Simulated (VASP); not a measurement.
# AlGaN2 (Pm) in VASP: further runs

The runs below take AlGaN2 through single point, with LDA.

All numbers are computed with VASP 6.6.1; they aren't measurements. Logs are shortened: lines on timing, memory, paths and dates and some standing lists are left out, and cuts for length are marked.

### 1 The cell of the first run

Symmetry: Pm, No. 6, monoclinic system. The conventional cell has a = 3.115 Å, b = 3.115 Å, c = 13.168 Å, α = 90.00°, β = 92.71°, γ = 90.00°. Al (site symmetry m) has 4 N at 1.88 Å within 2.5 Å. Al (site symmetry m) has 4 N at 1.88 Å within 2.5 Å. Within 2.5 Å of Al (site symmetry m) lie 4 N at 1.88 Å. Within 2.6 Å of Ga (site symmetry m) lie 4 N at 1.93 Å. Within 2.6 Å of Ga (site symmetry m) lie 4 N at 1.93 Å. Within 2.0 Å of Ga (site symmetry m) lie 3 N at 1.47 to 1.93 Å. Within 2.5 Å of N (site symmetry m) lie 2 Al at 1.88 Å and 2 Ga at 1.93 Å. N (site symmetry m) has 2 Al at 1.88 Å and 2 Ga at 1.93 Å within 2.5 Å.

### 2 Single point, LDA (the part above a cut slid along it)

Contents of INCAR:

```
ALGO = Normal
EDIFF = 1E-6
ENCUT = 600
GGA = CA
GGA_COMPAT = False
ISIF = 2
ISMEAR = 0
LASPH = True
LCHARG = False
LREAL = False
LWAVE = False
NBANDS = 51
NELM = 120
PREC = Accurate
SIGMA = 0.05
```

Contents of KPOINTS:

```
k-points
0
Gamma
  7 7 2
```

Contents of POSCAR:

```
AlGaN2
1.0
   -3.1152864692      0.0000000000      0.0000000000
    0.0000000000     -3.1152864692      0.0000000000
    0.0000000000     -0.6230572938     13.1529905387
Al Ga N
3 3 6
Direct
    0.5000000000      0.4753266667      0.1233666667
    0.5000000000      0.4086600000      0.4567000000
    0.5000000000      0.3419933333      0.7900333333
    1.0000000000      0.9419933333      0.2900333333
    1.0000000000      0.8753266667      0.6233666667
    1.0000000000      0.8086600000      0.9567000000
    0.5000000000      0.9593232450      0.2033837749
    0.5000000000      0.8926565784      0.5367171082
    0.5000000000      0.8259899117      0.8700504416
    0.0000000000      0.4913300883      0.0433495584
    0.0000000000      0.4246634216      0.3766828918
    0.0000000000      0.3579967550      0.7100162251
```

Potentials or basis: VASP PAW LDA potentials, release 64 (Al, Ga_d, N).

Started as:

```sh
cat potpaw_LDA.64/Al/POTCAR potpaw_LDA.64/Ga_d/POTCAR potpaw_LDA.64/N/POTCAR > POTCAR
mpirun -np 1 vasp_std > vasp.out
```

OUTCAR:

```text
EDIFF = 1E-6
   ENCUT = 600
   GGA = CA
   ISIF = 2
   ISMEAR = 0
   LASPH = True
   LREAL = False
   NELM = 120
   PREC = Accurate

 ion  position               nearest neighbor table
   1  0.500  0.475  0.123-   7 1.88   7 1.88  10 1.88  10 1.88   6 2.85   6 2.85   4 3.11   4 3.11
                             4 3.11   4 3.11
   2  0.500  0.409  0.457-   8 1.88  11 1.88  11 1.88   8 1.88   4 3.11   4 3.11   5 3.11   5 3.11
                             4 3.11   4 3.11   5 3.11   5 3.11
   3  0.500  0.342  0.790-  12 1.88  12 1.88   9 1.88   9 1.88   5 3.11   5 3.11   5 3.11   5 3.11
                             6 3.11   6 3.11   6 3.11   6 3.11
   4  0.000  0.942  0.290-   7 1.93   7 1.93  11 1.93  11 1.93   1 3.11   1 3.11   1 3.11   1 3.11
                             2 3.11   2 3.11   2 3.11   2 3.11
   5  0.000  0.875  0.623-  12 1.93  12 1.93   8 1.93   8 1.93   3 3.11   3 3.11   3 3.11   3 3.11
                             2 3.11   2 3.11   2 3.11   2 3.11
   6  0.000  0.809  0.957-  10 1.47   9 1.93   9 1.93   1 2.85   1 2.85   3 3.11   3 3.11   3 3.11
                             3 3.11
   7  0.500  0.959  0.203-   1 1.88   1 1.88   4 1.93   4 1.93
   8  0.500  0.893  0.537-   2 1.88   2 1.88   5 1.93   5 1.93
   9  0.500  0.826  0.870-   3 1.88   3 1.88   6 1.93   6 1.93
  10  0.000  0.491  0.043-   6 1.47   1 1.88   1 1.88
  11  0.000  0.425  0.377-   2 1.88   2 1.88   4 1.93   4 1.93
  12  0.000  0.358  0.710-   3 1.88   3 1.88   5 1.93   5 1.93

  LATTYP: Found a simple monoclinic cell.
 ALAT       =     3.1152864692
 B/A-ratio  =     1.0000000000
 C/A-ratio  =     4.2268149382
 COS(beta)  =    -0.0473169521

  Lattice vectors:

 A1 = (   0.0000000000,  -3.1152864692,   0.0000000000)
 A2 = (  -3.1152864692,   0.0000000000,   0.0000000000)
 A3 = (   0.0000000000,   0.6230572938, -13.1529905387)

Analysis of symmetry for initial positions (statically):
=====================================================================
 Subroutine PRICEL returns:
 Original cell was already a primitive cell.

 Routine SETGRP: Setting up the symmetry group for a
 simple monoclinic supercell.

 Subroutine GETGRP returns: Found  2 space group operations
 (whereof  2 operations were pure point group operations)
 out of a pool of  4 trial point group operations.

The static configuration has the point symmetry C_1h.

Analysis of symmetry for dynamics (positions and initial velocities):
=====================================================================
 Subroutine PRICEL returns:
 Original cell was already a primitive cell.

 Routine SETGRP: Setting up the symmetry group for a
 simple monoclinic supercell.

 Subroutine GETGRP returns: Found  2 space group operations
 (whereof  2 operations were pure point group operations)
 out of a pool of  4 trial point group operations.

The dynamic configuration has the point symmetry C_1h.

 Subroutine INISYM returns: Found  2 space group operations
 (whereof  2 operations are pure point group operations),
 and found     1 'primitive' translations

----------------------------------------------------------------------------------------

                                     Primitive cell

  volume of cell :     127.6499

  direct lattice vectors                    reciprocal lattice vectors
    -3.115286469  0.000000000  0.000000000    -0.320997767  0.000000000  0.000000000
     0.000000000 -3.115286469  0.000000000     0.000000000 -0.320997767 -0.015205667
     0.000000000 -0.623057294 13.152990539     0.000000000  0.000000000  0.076028337

  length of vectors
     3.115286469  3.115286469 13.167739385     0.320997767  0.321357711  0.076028337

  position of ions in fractional coordinates (direct lattice)
     0.500000000  0.475326667  0.123366667
     0.500000000  0.408660000  0.456700000
     0.500000000  0.341993333  0.790033333
     0.000000000  0.941993333  0.290033333
     0.000000000  0.875326667  0.623366667
     0.000000000  0.808660000  0.956700000
     0.500000000  0.959323245  0.203383775
     0.500000000  0.892656578  0.536717108
     0.500000000  0.825989912  0.870050442
     0.000000000  0.491330088  0.043349558
     0.000000000  0.424663422  0.376682892
     0.000000000  0.357996755  0.710016225

  ion indices of the primitive-cell ions
   primitive index   ion index
                 1           1
                 2           2
                 3           3
                 4           4
                 5           5
                 6           6
                 7           7
                 8           8
                 9           9
                10          10
                11          11
                12          12

----------------------------------------------------------------------------------------

 KPOINTS: k-points

Automatic generation of k-mesh.
 Grid dimensions read from file:
 generate k-points for:    7    7    2

 Generating k-lattice:

  Cartesian coordinates                     Fractional coordinates (reciprocal lattice)
    -0.045856824  0.000000000  0.000000000     0.142857143  0.000000000  0.000000000
     0.000000000 -0.045856824 -0.002172238     0.000000000  0.142857143  0.000000000
     0.000000000  0.000000000  0.038014169     0.000000000  0.000000000  0.500000000

  Length of vectors
     0.045856824  0.045908244  0.038014169

  Shift w.r.t. Gamma in fractional coordinates (k-lattice)
     0.000000000  0.000000000  0.000000000

 Subroutine IBZKPT returns following result:
 ===========================================

 Found     32 irreducible k-points:

 Following reciprocal coordinates:
            Coordinates               Weight
  0.000000  0.000000  0.000000      1.000000
  0.142857  0.000000  0.000000      2.000000
  0.285714  0.000000  0.000000      2.000000
  0.428571  0.000000  0.000000      2.000000
  0.000000  0.142857 -0.000000      2.000000
  0.142857  0.142857 -0.000000      4.000000
[... 16 lines left out ...]
  0.285714  0.142857  0.500000      4.000000
  0.428571  0.142857  0.500000      4.000000
 [... further k-points ...]
   k-points           NKPTS =     32   k-points in BZ     NKDIM =     32   number of bands    NBANDS=     51
   number of dos      NEDOS =    301   number of ions     NIONS =     12
   total plane-waves  NPLWV =  84672
   dimension x,y,z NGX =    28 NGY =   28 NGZ =  108
   dimension x,y,z NGXF=    56 NGYF=   56 NGZF=  216
   ions per type =               3   3   6
   NGX,Y,Z   is equivalent  to a cutoff of  14.94, 14.94, 13.64 a.u.
   NGXF,Y,Z  is equivalent  to a cutoff of  29.88, 29.88, 27.27 a.u.
 SYSTEM =  unknown system
   PREC   = accura    normal or accurate (medium, high low for compatibility)
   ISTART =      0    job   : 0-new  1-cont  2-samecut
   ICHARG =      2    charge: 1-file 2-atom 10-const
   ISPIN  =      1    spin polarized calculation?
   LNONCOLLINEAR =      F non collinear calculations
   LSORBIT =      F    spin-orbit coupling
   LASPH  =      T    aspherical Exc in radial PAW
   ENCUT  =  600.0 eV  44.10 Ry    6.64 a.u.   6.22  6.22 26.30*2*pi/ulx,y,z
   NELM   =    120;   NELMIN=  2; NELMDL= -5     # of ELM steps
   EDIFF  = 0.1E-05   stopping-criterion for ELM
   LREAL  =      F    real-space projection
   EDIFFG = 0.1E-04   stopping-criterion for IOM
   NSW    =      0    number of steps for IOM
   IBRION =     -1    ionic relax: 0-MD 1-quasi-New 2-CG
   NFREE  =      0    steps in history (QN), initial steepest desc. (CG)
   ISIF   =      2    stress and relaxation
   ISYM   =      2    0-nonsym 1-usesym 2-fastsym
   POTIM  = 0.5000    time-step for ionic-motion
   TEBEG  =    0.0;   TEEND  =   0.0 temperature during run
   PSTRESS=    0.0 pullay stress
   NELECT =      78.0000    total number of electrons
   NUPDOWN=      -1.0000    fix difference up-down
   EMIN   =  10.00;   EMAX   =-10.00  energy-range for DOS
   EFERMI =   0.00;   METHOD = LEGACY
   ISMEAR =     0;   SIGMA  =   0.05  broadening in eV -4-tet -1-fermi 0-gaus
   EFERMI_NEDOS =   21; number of points for ismear=-14 and -15
   IALGO  =     38    algorithm
   IMIX   =      4    mixing-type and parameters
     AMIX     =   0.40;   BMIX     =  1.00
     AMIX_MAG =   1.60;   BMIX_MAG =  1.00
  volume/ion in A,a.u.               =      10.64        71.79
  Fermi-wavevector in a.u.,A,eV,Ry     =   1.389205  2.625216 26.257739  1.929889
  Thomas-Fermi vector in A             =   2.513258
   LORBIT       =      0    0 simple, 1 ext, 2 COOP (PROOUT), +10 PAW based schemes
   GGA     = CA    functional components
   LHFCALC =     F    Hartree Fock is set to
   AEXX    =    0.0000 exact exchange contribution
   IVDW    =     0    specifies the selected vdW correction
   LEPSILON=     F    determine dielectric tensor
   LRPA    =     F    only Hartree local field effects (RPA)
 non-spin polarized calculation
 Gauss-broadening in eV      SIGMA  =   0.05
  energy-cutoff  :      600.00
  volume of cell :      127.65
 maximum number of plane-waves:      4282
 NGX is ok and might be reduce to    28
   NGX = 13   NGY = 13   NGZ = 53

 number of electron      78.0000001 magnetization

 Free energy of the ion-electron system (eV)
  ---------------------------------------------------
  ext. energy  EPLUGINS =         0.00000000
  ---------------------------------------------------
  free energy    TOTEN  =       -87.72276348 eV

  energy without entropy =      -87.72276348  energy(sigma->0) =      -87.72276348

 E-fermi :   5.9720     XC(G=0): -11.8217

 val. band max:        5.6887809245   @ k =   0.0000   0.0000   0.0000
 cond. band min:       8.5710007316   @ k =   0.0000   0.0000   0.0000
 fundamental gap:      2.8822198071
 Fermi energy:         5.9719626059

 k-point     1 :       0.0000    0.0000    0.0000
  band No.  band energies     occupation
      1     -10.9207      2.00000
      2      -9.7508      2.00000
      3      -9.4618      2.00000
      4      -8.9988      2.00000
      5      -8.6610      2.00000
      6      -8.4994      2.00000
[... 43 lines left out ...]
     50      15.3085      0.00000
     51      16.5964      0.00000
[... 1240 lines left out ...]
     50      14.7150      0.00000
     51      14.8537      0.00000

 [... further k-points ...]

------------------------ aborting loop because EDIFF is reached ----------------------------------------

  FORCE on cell =-STRESS in cart. coord.  units (eV):
  Direction    XX          YY          ZZ          XY          YZ          ZX
  --------------------------------------------------------------------------------------
  -------------------------------------------------------------------------------------
  Total        0.2862439     10.3527271     17.8077444      0.0000000     15.6238605      0.0000000
  in kB        3.5927451    129.9405980    223.5110557      0.0000000    196.1003871      0.0000000
  external PRESSURE =     119.0147996 kB  Pullay stress =       0.0000000 kB

 VOLUME and BASIS-vectors are now :
 -----------------------------------------------------------------------------
  energy-cutoff  :      600.00
  volume of cell :      127.65
      direct lattice vectors                 reciprocal lattice vectors
    -3.115286469  0.000000000  0.000000000    -0.320997767  0.000000000  0.000000000
     0.000000000 -3.115286469  0.000000000     0.000000000 -0.320997767 -0.015205667
     0.000000000 -0.623057294 13.152990539     0.000000000  0.000000000  0.076028337

 POSITION                                       TOTAL-FORCE (eV/Angst)
 -----------------------------------------------------------------------------------
     -1.55764     -1.55764      1.62264         0.000000      0.470209      0.261080
     -1.55764     -1.55764      6.00697         0.000000      0.001240     -0.029744
     -1.55764     -1.55764     10.39130         0.000000      0.090362     -0.127108
      0.00000     -3.11529      3.81481         0.000000      0.004551     -0.025089
      0.00000     -3.11529      8.19914         0.000000      0.006282     -0.019338
      0.00000     -3.11529     12.58347         0.000000    -11.375793    -13.867235
     -1.55764     -3.11529      2.67510         0.000000      0.013586     -0.004229
     -1.55764     -3.11529      7.05944         0.000000     -0.006652     -0.000855
     -1.55764     -3.11529     11.44377         0.000000     -0.901666     -0.383008
      0.00000     -1.55764      0.57018         0.000000     11.773578     14.071366
      0.00000     -1.55764      4.95451         0.000000      0.001409      0.058510
      0.00000     -1.55764      9.33884         0.000000     -0.077105      0.065648
 -----------------------------------------------------------------------------------
    total drift:                                0.000000     -0.000020     -0.000659

  FREE ENERGIE OF THE ION-ELECTRON SYSTEM (eV)
  ---------------------------------------------------
  free  energy   TOTEN  =       -87.7227634785 eV

  energy  without entropy=      -87.7227634785  energy(sigma->0) =      -87.72276348
```

It took 3.5 min on 1 thread of Oxide Virtual Turin-like, shared host; peak memory 0.32 GiB.

Results:

```
Free energy            : -87.7228 eV
Pressure               : 11.9 GPa
Largest force          : 18.347 eV/Å
Band gap on the k mesh : 2.88 eV
```

Forces on the atoms (eV/Å):
```
Al    0.000   0.470   0.261
Al    0.000   0.001  -0.030
Al    0.000   0.090  -0.127
Ga    0.000   0.005  -0.025
Ga    0.000   0.006  -0.019
Ga    0.000 -11.376 -13.867
N     0.000   0.014  -0.004
N     0.000  -0.007  -0.001
N     0.000  -0.902  -0.383
N     0.000  11.774  14.071
N     0.000   0.001   0.059
N     0.000  -0.077   0.066
```

Stress tensor (GPa, compression positive):
```
 0.36  0.00  0.00
 0.00 12.99 19.61
 0.00 19.61 22.35
```

Levels at points of the mesh, in eV from the valence-band top:
```tsv
k point	band 37	band 38	band 39	band 40	band 41	band 42
(0.00, 0.00, 0.00)	-0.22	-0.06	0.00	2.88	3.54	4.42
(0.00, 0.00, 0.50)	-0.22	-0.17	-0.10	3.30	3.61	3.74
```

Caveat: the cell differs from its parent crystal (the part above a cut slid along it); the stress differs along the axes, from 0 to 22 GPa; forces of over 1 eV/Å act on the atoms, so gaps and moduli don't describe the material at rest.

### 3 Single point, LDA (the part above a cut slid along it)

Contents of INCAR:

```
SYSTEM = AlGaN2
  PREC = Accurate
  ENCUT = 600
  EDIFF = 1E-6
  ISMEAR = 0
  SIGMA = 0.05
  LREAL = .FALSE.
  LASPH = .TRUE.
  NELM = 120
  ALGO = Normal
  ISIF = 2
  LWAVE = .FALSE.
  LCHARG = .FALSE.
  GGA = CA
  NBANDS = 51
  GGA_COMPAT = .FALSE.
```

Contents of KPOINTS:

```
Automatic mesh
0
G
  7 7 2
  0 0 0
```

Contents of POSCAR:

```
AlGaN2
1.0
   -3.1152864692      0.0000000000      0.0000000000
    0.0000000000     -3.1152864692      0.0000000000
    0.0000000000     -1.2461145877     13.1529905387
Al Ga N
3 3 6
Direct
    0.5000000000      0.4506533333      0.1233666667
    0.5000000000      0.3173200000      0.4567000000
    0.5000000000      0.1839866667      0.7900333333
    1.0000000000      0.8839866667      0.2900333333
    1.0000000000      0.7506533333      0.6233666667
    1.0000000000      0.6173200000      0.9567000000
    0.5000000000      0.9186464900      0.2033837749
    0.5000000000      0.7853131567      0.5367171082
    0.5000000000      0.6519798234      0.8700504416
    0.0000000000      0.4826601766      0.0433495584
    0.0000000000      0.3493268433      0.3766828918
    0.0000000000      0.2159935100      0.7100162251
```

Potentials or basis: VASP PAW LDA potentials, release 64 (Al, Ga_d, N).

Started as:

```sh
cat potpaw_LDA.64/Al/POTCAR potpaw_LDA.64/Ga_d/POTCAR potpaw_LDA.64/N/POTCAR > POTCAR
mpirun -np 1 vasp_std > vasp.out
```

Run time: 5.3 min. Hardware: 1 thread of Oxide Virtual Turin-like, shared host; peak memory 0.32 GiB.

It converged, with:

* Free energy: -75.0919 eV
* Pressure: 44.1 GPa
* Largest force: 84.248 eV/Å
* Band gap on the k mesh: 2.76 eV

Forces on the atoms (eV/Å):
```
Al    0.000   0.341   0.972
Al    0.000   0.001   0.043
Al    0.000   0.061  -0.289
Ga    0.000   0.007   0.011
Ga    0.000   0.005   0.064
Ga    0.000 -21.220 -80.690
N     0.000   0.041  -0.148
N     0.000  -0.005  -0.071
N     0.000  -0.662  -1.358
N     0.000  21.480  81.464
N     0.000   0.004  -0.011
N     0.000  -0.052   0.013
```

Stress tensor (GPa, compression positive):
```
  0.08   0.00   0.00
  0.00  10.15  32.91
  0.00  32.91 121.93
```

Levels at points of the mesh, in eV from the valence-band top:
| k point | band 37 | band 38 | band 39 | band 40 | band 41 | band 42 |
| --- | --- | --- | --- | --- | --- | --- |
| (0.00, 0.00, 0.00) | -0.31 | -0.23 | 0.00 | 2.76 | 3.63 | 4.14 |
| (0.00, 0.00, 0.50) | -0.31 | -0.13 | -0.12 | 3.06 | 3.59 | 3.74 |

Caveat: the cell differs from its parent crystal (the part above a cut slid along it); atoms lie so close that the PAW spheres overlap strongly, which falsifies energies and pressures; the stress differs along the axes, from 0 to 122 GPa; forces of over 1 eV/Å act on the atoms, so gaps and moduli don't describe the material at rest.

(Continued in part 2 of 2.)
